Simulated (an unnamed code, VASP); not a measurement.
**Two plane-wave programs on HfSi7O16**

```xyz
24
Lattice="-5.1085 3.9790 2.4783 10.2170 -7.9579 4.9565 5.1085 3.9790 -2.4783" Properties=species:S:1:pos:R:3 pbc="T T T"
Hf    0.9401    2.9642    2.5638
Si    6.2147   -1.2475    4.7841
Si    3.8766    1.2673    0.1193
Si    9.2849   -2.8815    2.4653
Si    4.0141    3.0153    2.5810
Si    9.2962   -1.2527    5.0481
Si    0.8151    1.2594   -0.1996
Si    6.4046   -3.0975    2.4613
O     1.0542    1.1893    3.3685
O     5.5535   -2.4489    5.6673
O     3.9727    2.6371    0.9934
O     9.5735   -1.6696    3.5082
O    -0.4961    5.5311    1.1522
O     4.0192    1.6322    3.4284
O     0.6171    2.6102    0.6775
O     6.1815   -1.6496    3.2080
O     2.6596    3.8579    2.8826
O     7.7231   -0.9516    5.2878
O     2.3573    0.7574   -0.0998
O     7.8935   -3.6572    2.8334
O     4.6535    0.0670    0.8656
O    10.5403   -3.8578    2.5502
O    -0.1184    0.1005    0.4198
O     5.3561   -4.1753    3.0191
```

Alike in both runs: task electric field gradients; functional r2SCAN; k mesh 4 × 2 × 3; occupations fermi-dirac, width 0.01 eV; no spin polarisation.

|  | VASP | unnamed code |
| --- | --- | --- |
| version | VASP 6.6.1 | unnamed code |
| potentials or method | VASP PAW PBE potentials, release 64 (Hf_pv, Si, O) | plane-wave PAW, scalar-relativistic |
| plane-wave cutoff (eV) | 580 | 500 |
| valence electrons in the cell | 134 | 150 |

|  | VASP | unnamed code | unnamed code less VASP |
| --- | --- | --- | --- |
| gap on the k mesh at the Fermi level (eV) | 6.32 | 6.33 | +0.004 |
| pressure (GPa) | 0.1 | 0.3 | +0.14 |
| traceless stress, the component that is largest in VASP (GPa) | -1.31 | -1.31 | -0.005 |
| rms of the force components (eV/Å) | 0.188 | 0.184 | -0.0040 |
| size of Vzz on the site where it differs most (V/Å²) | 107.0 | 128.2 | +21.20 |

VASP's potentials were made for PBE, not for r2SCAN. Atom by atom the forces differ by 0.052 eV/Å (rms over components). VASP's potentials hold 134 valence electrons a cell and the unnamed code's 150, so a difference there can come from the potentials and not from the codes. The unnamed code's warnings: xc potential rough in thin density.

Spin-orbit coupling is off throughout.

How long it took:

- unnamed code: 231 s of wall time on 1 thread of an Arm Neoverse V1, started by `dft run input.yaml --threads 1 --pin off --max-ram 3072MiB --backend cpu --events-out ev --progress --plain --runs-dir out`.

Each time is that of a single run on a host shared with other jobs, which can slow it. A run may also have computed things that aren't shown. The unnamed code was a development build.
